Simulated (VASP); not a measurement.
# BiSb3O2 (P4/mmm) in VASP: further runs, part 3 of 3

VASP 6.6.1. The steps go on from the part before.

## (6) Single point, PBE

This run uses another cell than the first one, of 34.92 Å³/atom.

INCAR

```
SYSTEM = BiSb3O2
ALGO = Normal
EDIFF = 1E-6
ENCUT = 520
GGA = PE
ISIF = 2
ISMEAR = 0
LASPH = .TRUE.
LCHARG = .FALSE.
LREAL = .FALSE.
LWAVE = .FALSE.
NBANDS = 30
NELM = 60
PREC = Accurate
SIGMA = 0.1
```

KPOINTS

```
k-points
0
G
  8 8 6
  0 0 0
```

POSCAR

```
BiSb3O2
1.0
    5.6480308685      0.0000000000      0.0000000000
    0.0000000000      5.6480308685      0.0000000000
    0.0000000000      0.0000000000      6.5673882805
Sb Bi O
3 1 2
Direct
    0.0000000000      0.5000000000      0.5000000000
    0.5000000000      0.0000000000      0.5000000000
    0.5000000000      0.5000000000      0.5000000000
    0.0000000000      0.0000000000      0.0000000000
    0.0000000000      0.0000000000      0.6784262247
    0.0000000000      0.0000000000      0.3215737753
```

Potentials or basis: VASP PAW PBE potentials, release 64 (Sb, Bi_d, O).

On the command line:

```sh
$ cat potpaw_PBE.64/Sb/POTCAR potpaw_PBE.64/Bi_d/POTCAR potpaw_PBE.64/O/POTCAR > POTCAR
$ mpirun -np 1 vasp_std > vasp.out
```

OUTCAR:

```text
SYSTEM = BiSb3O2
   EDIFF = 1E-6
   ENCUT = 520
   GGA = PE
   ISIF = 2
   ISMEAR = 0
   LASPH = .TRUE.
   LREAL = .FALSE.
   NELM = 60
   PREC = Accurate

 ion  position               nearest neighbor table
   1  0.000  0.500  0.500-   3 2.82   3 2.82
   2  0.500  0.000  0.500-   3 2.82   3 2.82
   3  0.500  0.500  0.500-   1 2.82   2 2.82   2 2.82   1 2.82
   4  0.000  0.000  0.000-   5 2.11   6 2.11
   5  0.000  0.000  0.678-   4 2.11
   6  0.000  0.000  0.322-   4 2.11

  LATTYP: Found a simple tetragonal cell.
 ALAT       =     5.6480308685
[... 996 lines left out ...]
  -------------------------------------------------------------------------------------
  Total       -0.0656940     -0.0656940      0.2321213      0.0000000     -0.0000000      0.0000000
  in kB       -0.5024002     -0.5024002      1.7751652      0.0000000     -0.0000000      0.0000000
  external PRESSURE =       0.2567883 kB  Pullay stress =       0.0000000 kB

 VOLUME and BASIS-vectors are now :
 -----------------------------------------------------------------------------
  energy-cutoff  :      520.00
  volume of cell :      209.50
      direct lattice vectors                 reciprocal lattice vectors
     5.648030869  0.000000000  0.000000000     0.177052857  0.000000000  0.000000000
     0.000000000  5.648030869  0.000000000     0.000000000  0.177052857  0.000000000
     0.000000000  0.000000000  6.567388281     0.000000000  0.000000000  0.152267531

 POSITION                                       TOTAL-FORCE (eV/Angst)
 -----------------------------------------------------------------------------------
      0.00000      2.82402      3.28369        -0.000000     -0.000000      0.000000
      2.82402      0.00000      3.28369        -0.000000     -0.000000      0.000000
      2.82402      2.82402      3.28369        -0.000000     -0.000000      0.000000
      0.00000      0.00000      0.00000        -0.000000     -0.000000      0.000000
      0.00000      0.00000      4.45549         0.000000     -0.000000     -0.083749
      0.00000      0.00000      2.11190        -0.000000      0.000000      0.083749
 -----------------------------------------------------------------------------------
    total drift:                               -0.000000     -0.000000      0.000000

  FREE ENERGIE OF THE ION-ELECTRON SYSTEM (eV)
  ---------------------------------------------------
  free  energy   TOTEN  =       -22.6970261423 eV

  energy  without entropy=      -22.6560004129  energy(sigma->0) =      -22.67651328
```

OSZICAR:

```text
N       E                     dE             d eps       ncg     rms          rms(c)
DAV:   1     0.352950924176E+03    0.35295E+03   -0.17312E+04  3624   0.120E+03
DAV:   2     0.194158864529E+02   -0.33354E+03   -0.32127E+03  4402   0.291E+02
DAV:   3    -0.276481040950E+02   -0.47064E+02   -0.45178E+02  4368   0.119E+02
DAV:   4    -0.294423431729E+02   -0.17942E+01   -0.17834E+01  4230   0.276E+01
DAV:   5    -0.295022971926E+02   -0.59954E-01   -0.59909E-01  4826   0.477E+00    0.149E+01
DAV:   6    -0.273354238506E+02    0.21669E+01   -0.57638E+01  5302   0.477E+01    0.204E+01
DAV:   7    -0.232269083850E+02    0.41085E+01   -0.43729E+01  4346   0.206E+01    0.462E+00
DAV:   8    -0.228738320850E+02    0.35308E+00   -0.24718E+00  3792   0.757E+00    0.283E+00
DAV:   9    -0.230514347787E+02   -0.17760E+00   -0.38162E+00  5034   0.706E+00    0.567E+00
DAV:  10    -0.227173393677E+02    0.33410E+00   -0.89809E-01  4864   0.347E+00    0.186E+00
DAV:  11    -0.227001653769E+02    0.17174E-01   -0.13932E-01  4194   0.157E+00    0.660E-01
DAV:  12    -0.226966926706E+02    0.34727E-02   -0.18795E-02  5370   0.598E-01    0.200E-01
DAV:  13    -0.226974917122E+02   -0.79904E-03   -0.32888E-03  4248   0.297E-01    0.207E-01
DAV:  14    -0.226971913379E+02    0.30037E-03   -0.62975E-03  4744   0.303E-01    0.144E-01
DAV:  15    -0.226970261394E+02    0.16520E-03   -0.89507E-04  4282   0.120E-01    0.392E-02
DAV:  16    -0.226970236997E+02    0.24397E-05   -0.80274E-05  4564   0.414E-02    0.158E-02
DAV:  17    -0.226970254567E+02   -0.17570E-05   -0.10422E-05  3742   0.135E-02    0.562E-03
DAV:  18    -0.226970261423E+02   -0.68552E-06   -0.25300E-06  3512   0.759E-03
   1 F= -.22697026E+02 E0= -.22676513E+02  d E =-.410257E-01
```

It took 9.9 min on 1 thread of Intel Xeon Platinum 8259CL at 2.50GHz (Skylake/Cascade Lake), shared host; peak memory 0.52 GiB.

What came out:

* Free energy: -22.6970 eV
* Pressure: 0.0 GPa
* Largest force: 0.084 eV/Å
* Band gap on the k mesh: zero (bands 21 and 22 overlap by 0.54 eV)

Forces on the atoms (eV/Å):
```
Sb   0.000  0.000  0.000
Sb   0.000  0.000  0.000
Sb   0.000  0.000  0.000
Bi   0.000  0.000  0.000
O    0.000  0.000 -0.084
O    0.000  0.000  0.084
```

Levels at points of the mesh, in eV from the Fermi level:
| k point | band 17 | band 18 | band 19 | band 20 | band 21 | band 22 | band 23 | band 24 | band 25 | band 26 |
| --- | --- | --- | --- | --- | --- | --- | --- | --- | --- | --- |
| (0.00, 0.00, 0.00) | -2.50 | -2.17 | -2.17 | -1.83 | -0.04 | 0.21 | 0.21 | 1.86 | 1.86 | 1.92 |
| (0.50, 0.00, 0.00) | -2.17 | -2.16 | -1.14 | -0.73 | -0.24 | -0.23 | 0.16 | 1.34 | 1.38 | 1.52 |
| (0.50, 0.50, 0.00) | -2.67 | -0.98 | -0.30 | -0.09 | -0.09 | 0.11 | 0.18 | 0.18 | 1.11 | 1.11 |
| (0.00, 0.00, 0.50) | -2.92 | -2.92 | -2.68 | -0.22 | 0.19 | 0.69 | 0.69 | 1.79 | 1.79 | 1.96 |
| (0.50, 0.00, 0.50) | -2.37 | -1.32 | -0.95 | -0.44 | 0.31 | 0.32 | 0.76 | 1.24 | 1.34 | 1.47 |
| (0.50, 0.50, 0.50) | -1.17 | -1.16 | -0.10 | -0.10 | 0.11 | 0.19 | 0.67 | 0.67 | 1.11 | 1.11 |

Caveat: spin-orbit coupling is left out, which moves the levels of the heavy elements.

## (7) Summary

```csv
task,cell,k mesh,cutoff (eV),gap on the mesh (eV),pressure (GPa),largest force (eV/Å)
single point,"a = 5.587, b = 5.587, c = 6.272 Å, 6 atoms, atomic positions A",4 × 4 × 2,520,none,0.0,0.08
single point,"a = 5.884, b = 5.884, c = 7.940 Å, 6 atoms, atomic positions B",4 × 4 × 2,520,none,55.9,120.12
single point,"a = 5.574, b = 5.574, c = 6.499 Å, 6 atoms, atomic positions C",4 × 4 × 4,520,none,0.3,0.09
relaxation of cell and atoms,"relaxed from a = 5.587, b = 5.587, c = 6.272 Å, 6 atoms, atomic positions A",4 × 4 × 4,600,none,-0.1,0.01
single point,"a = 5.648, b = 5.648, c = 6.567 Å, 6 atoms, atomic positions D",8 × 8 × 6,520,none,0.0,0.08
```

Alike in all rows: level PBE; potentials or basis VASP PAW PBE potentials, release 64 (Sb, Bi_d, O); no spin polarisation; smearing gaussian 0.1 eV.

Caveats: some runs use coarse meshes; spin-orbit coupling is left out, which moves the levels of the heavy elements; atoms lie so close that the PAW spheres overlap strongly, which falsifies energies and pressures (at least some runs); forces of over 1 eV/Å act on the atoms, so gaps and moduli don't describe the material at rest (at least some runs).

Total energies depend on the potentials used, so only differences within one code and one set of settings carry meaning.
